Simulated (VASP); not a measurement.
# Cr (Im-3m) in VASP: a series of runs, part 2 of 2

VASP 6.6.1.

## Step 4: Single point, PBE, collinear spin, ferromagnetic start

Input file INCAR:

```
SYSTEM = Cr
PREC = Accurate ; ENCUT = 500
EDIFF = 1E-6 ; ISMEAR = -1
SIGMA = 0.05 ; LREAL = .FALSE.
LASPH = .TRUE. ; NELM = 200
ALGO = Normal ; ISIF = 2
LWAVE = .FALSE. ; LCHARG = .FALSE.
ISPIN = 2 ; MAGMOM = 2.88
LORBIT = 11 ; NUPDOWN = 3.0
LMAXMIX = 4 ; GGA = PE
NBANDS = 16 ; GGA_COMPAT = .FALSE.
```

Input file KPOINTS:

```
regular mesh
0
G
  13 13 13
  0 0 0
```

Input file POSCAR:

```
Cr
1.0
   -1.4419500000      1.4419500000      1.4419500000
    1.4419500000     -1.4419500000      1.4419500000
    1.4419500000      1.4419500000     -1.4419500000
Cr
1
Direct
    0.0000000000      0.0000000000      0.0000000000
```

Potentials or basis: VASP PAW PBE potentials, release 64 (Cr_pv).

On the command line:

```console
$ cat potpaw_PBE.64/Cr_pv/POTCAR > POTCAR
$ mpirun -np 1 vasp_std > vasp.out
```

OUTCAR:

```text
SYSTEM = Cr
   PREC = Accurate
   ENCUT = 500
   EDIFF = 1E-6
   ISMEAR = -1
   LREAL = .FALSE.
   LASPH = .TRUE.
   NELM = 200
   ISIF = 2
   ISPIN = 2
   LORBIT = 11
   NUPDOWN = 3.0
   GGA = PE

 ion  position               nearest neighbor table
   1  0.000  0.000  0.000-

  LATTYP: Found a body centered cubic cell.
 ALAT       =     2.8839000000

  Lattice vectors:

 A1 = (  -1.4419500000,   1.4419500000,   1.4419500000)
 A2 = (   1.4419500000,  -1.4419500000,   1.4419500000)
 A3 = (   1.4419500000,   1.4419500000,  -1.4419500000)

Analysis of symmetry for initial positions (statically):
=====================================================================
 Subroutine PRICEL returns:
 Original cell was already a primitive cell.

 Routine SETGRP: Setting up the symmetry group for a
 body centered cubic supercell.

 Subroutine GETGRP returns: Found 48 space group operations
 (whereof 48 operations were pure point group operations)
 out of a pool of 48 trial point group operations.

The static configuration has the point symmetry O_h .

Analysis of symmetry for dynamics (positions and initial velocities):
=====================================================================
 Subroutine PRICEL returns:
 Original cell was already a primitive cell.

 Routine SETGRP: Setting up the symmetry group for a
 body centered cubic supercell.

 Subroutine GETGRP returns: Found 48 space group operations
 (whereof 48 operations were pure point group operations)
 out of a pool of 48 trial point group operations.

The dynamic configuration has the point symmetry O_h .

Analysis of structural, dynamic, and magnetic symmetry:
=====================================================================
 Subroutine PRICEL returns:
 Original cell was already a primitive cell.

 Routine SETGRP: Setting up the symmetry group for a
 body centered cubic supercell.

 Subroutine GETGRP returns: Found 48 space group operations
 (whereof 48 operations were pure point group operations)
 out of a pool of 48 trial point group operations.
[... 133 lines left out ...]
 maximum number of plane-waves:       321
   NGX =  9   NGY =  9   NGZ =  9

 number of electron      11.9999983 magnetization       3.0000360

 Free energy of the ion-electron system (eV)
  ---------------------------------------------------
  ext. energy  EPLUGINS =         0.00000000
  ---------------------------------------------------
  free energy    TOTEN  =        -7.77497684 eV

  energy without entropy =       -7.75217655  energy(sigma->0) =       -7.76357670

 E-fermi :  10.0870     XC(G=0): -13.2890

 val. band max:       11.6615010475   @ k =   0.2308   0.2308   0.0769
 cond. band min:      10.0937632739   @ k =   0.1538   0.1538   0.1538
 fundamental gap:     -1.5677377736
 Fermi energy:        11.6686393040

 spin component 1

 k-point     1 :       0.0000    0.0000    0.0000
  band No.  band energies     occupation
      1     -32.4273      1.00000
      2     -32.4273      1.00000
      3     -32.4273      1.00000
      4       2.1572      1.00000
      5       9.2263      1.00000
      6       9.2263      1.00000
[... 435 lines left out ...]
      5       8.0407      1.00000
      6       8.4472      1.00000
[... 8 lines left out ...]
     15      40.6822      0.00000
     16      41.5157      0.00000

 [... further k-points ...]

 spin component 2

 k-point     1 :       0.0000    0.0000    0.0000
  band No.  band energies     occupation
      1     -29.7208      1.00000
      2     -29.7208      1.00000
      3     -29.7208      1.00000
      4       3.5143      1.00000
      5      11.8009      0.00000
      6      11.8009      0.00000
[... 435 lines left out ...]
      5      10.4386      0.00088
      6      10.5990      0.00004
[... 8 lines left out ...]
     15      42.4330      0.00000
     16      42.7893      0.00000

 [... further k-points ...]

------------------------ aborting loop because EDIFF is reached ----------------------------------------

  FORCE on cell =-STRESS in cart. coord.  units (eV):
  Direction    XX          YY          ZZ          XY          YZ          ZX
  --------------------------------------------------------------------------------------
  -------------------------------------------------------------------------------------
  Total        3.5645529      3.5645529      3.5645529      0.0000000      0.0000000     -0.0000000
  in kB      476.2171719    476.2171719    476.2171719      0.0000000      0.0000000     -0.0000000
  external PRESSURE =     476.2171719 kB  Pullay stress =       0.0000000 kB

 VOLUME and BASIS-vectors are now :
 -----------------------------------------------------------------------------
  energy-cutoff  :      500.00
  volume of cell :       11.99
      direct lattice vectors                 reciprocal lattice vectors
    -1.441950000  1.441950000  1.441950000     0.000000000  0.346752661  0.346752661
     1.441950000 -1.441950000  1.441950000     0.346752661  0.000000000  0.346752661
     1.441950000  1.441950000 -1.441950000     0.346752661  0.346752661  0.000000000

 POSITION                                       TOTAL-FORCE (eV/Angst)
 -----------------------------------------------------------------------------------
      0.00000      0.00000      0.00000        -0.000000      0.000000      0.000000
 -----------------------------------------------------------------------------------
    total drift:                                0.000000     -0.000000      0.000000

  FREE ENERGIE OF THE ION-ELECTRON SYSTEM (eV)
  ---------------------------------------------------
  free  energy   TOTEN  =        -7.7749768418 eV

  energy  without entropy=       -7.7521765500  energy(sigma->0) =       -7.76357670

 total charge

# of ion       s       p       d       tot
------------------------------------------
    1        0.426   6.339   4.270  11.034

 magnetization (x)

# of ion       s       p       d       tot
------------------------------------------
    1        0.008   0.121   2.662   2.791
```

stdout:

```text
POSCAR found type information on POSCAR Cr
 POSCAR found :  1 types and       1 ions
 scaLAPACK will be used
 LDA part: xc-table for (Slater+PW92), standard interpolation
 POSCAR, INCAR and KPOINTS ok, starting setup
 FFT: planning ... GRIDC
 FFT: planning ... GRID_SOFT
 FFT: planning ... GRID
 WAVECAR not read
 entering main loop
```

Run time: 14 s. Hardware: 1 thread of Intel Xeon 8481C, shared host; peak memory 0.14 GiB.

Results:

| Property | Result |
| --- | --- |
| Free energy | -7.7750 eV |
| Pressure | 47.6 GPa |
| Net moment | 3.00 μB per cell |
| Site moments | Cr +2.79 μB |
| Valence electrons inside the program's atomic spheres | Cr 11.03 |

Caveat: the cell stands under pressure; the total moment is fixed, so each spin has its own Fermi level and the state may be an excited one.

## Step 5: Single point, PBE, collinear spin, ferromagnetic start

Input file INCAR:

```
SYSTEM = Cr
PREC     = Accurate       ! precision mode
ENCUT    = 500            ! plane-wave cutoff, eV
EDIFF    = 1E-6           ! SCF threshold, eV
ISMEAR   = -1             ! smearing method
SIGMA    = 0.05           ! smearing width, eV
LREAL    = .False.        ! projectors in reciprocal space
LASPH    = .True.         ! aspherical terms in the spheres
NELM     = 200            ! most SCF steps
ALGO     = Normal         ! electronic algorithm
ISIF     = 2              ! what is computed and relaxed
LWAVE    = .False.        ! write WAVECAR
LCHARG   = .False.        ! write CHGCAR
ISPIN    = 2              ! spin polarisation
MAGMOM   = 0.58           ! initial moments
LORBIT   = 11             ! projections on sites
NUPDOWN  = 0.6            ! fixed moment
LMAXMIX  = 4              ! l up to which the mixer works
GGA      = PE             ! functional
NBANDS   = 16             ! bands
GGA_COMPAT= .False.
```

Input file KPOINTS:

```
regular mesh
0
Gamma
  13 13 13
  0 0 0
```

POSCAR is that of step 4.

On the command line:

```console
$ cat potpaw_PBE.64/Cr_pv/POTCAR > POTCAR
$ mpirun -np 1 vasp_std > vasp.out
```

Run time: 40 s. Hardware: 1 thread of Intel Xeon (Emerald Rapids), shared host; peak memory 0.14 GiB.

The run converged. Its results:

| Property | Result |
| --- | --- |
| Free energy | -9.3433 eV |
| Pressure | -6.1 GPa |
| Net moment | 0.60 μB per cell |
| Site moments | Cr +0.56 μB |
| Valence electrons inside the program's atomic spheres | Cr 10.98 |

Caveat: the cell stands under tension; the total moment is fixed, so each spin has its own Fermi level and the state may be an excited one.

## Step 6: Single point, PBE, collinear spin, zero start

Input file INCAR:

```
SYSTEM = Cr
PREC = Accurate
ENCUT = 500
EDIFF = 1E-6
ISMEAR = -1
SIGMA = 0.05
LREAL = .False.
LASPH = .True.
NELM = 200
ALGO = Normal
ISIF = 2
LWAVE = .False.
LCHARG = .False.
ISPIN = 2
MAGMOM = 0
LORBIT = 11
NUPDOWN = 0.0
LMAXMIX = 4
GGA = PE
NBANDS = 16
GGA_COMPAT = .False.
```

Input file KPOINTS:

```
Automatic mesh
0
Gamma
  13 13 13
  0 0 0
```

POSCAR is that of step 5.

Potentials or basis: VASP PAW PBE potentials, release 64 (Cr_pv).

On the command line:

```console
$ cat potpaw_PBE.64/Cr_pv/POTCAR > POTCAR
$ mpirun -np 1 vasp_std > vasp.out
```

Wall time 22 s (1 thread of Intel Xeon (Emerald Rapids), shared host); peak memory 0.14 GiB.

It converged, with:

- Free energy: -9.5101 eV
- Pressure: -9.5 GPa
- Net moment: 0.00 μB per cell
- Valence electrons inside the program's atomic spheres: Cr 10.98

Caveat: the cell stands under tension; the total moment is fixed, so each spin has its own Fermi level.

## Step 7: Summary

| spin | fixed moment (μB) | pressure (GPa) | moment (μB) |
| --- | --- | --- | --- |
| collinear, ferromagnetic start | 2.4 | 29.4 | 2.40 |
| collinear, ferromagnetic start | 1.2 | 2.5 | 1.20 |
| collinear, ferromagnetic start | 3.0 | 47.6 | 3.00 |
| collinear, ferromagnetic start | 0.6 | -6.1 | 0.60 |
| collinear, zero start | 0.0 | -9.5 | 0.00 |

Alike in all rows: task single point; level PBE; potentials or basis VASP PAW PBE potentials, release 64 (Cr_pv); cell as given; k mesh 13 × 13 × 13; cutoff (eV) 500; smearing fermi-dirac 0.05 eV.

Caveats: the total moment is fixed, so each spin has its own Fermi level and the state may be an excited one (at least some runs); the cell stands under pressure (at least some runs); the cell stands under tension (at least some runs); the total moment is fixed, so each spin has its own Fermi level (at least some runs).

Total energies depend on the potentials used, so only differences within one code and one set of settings carry meaning.
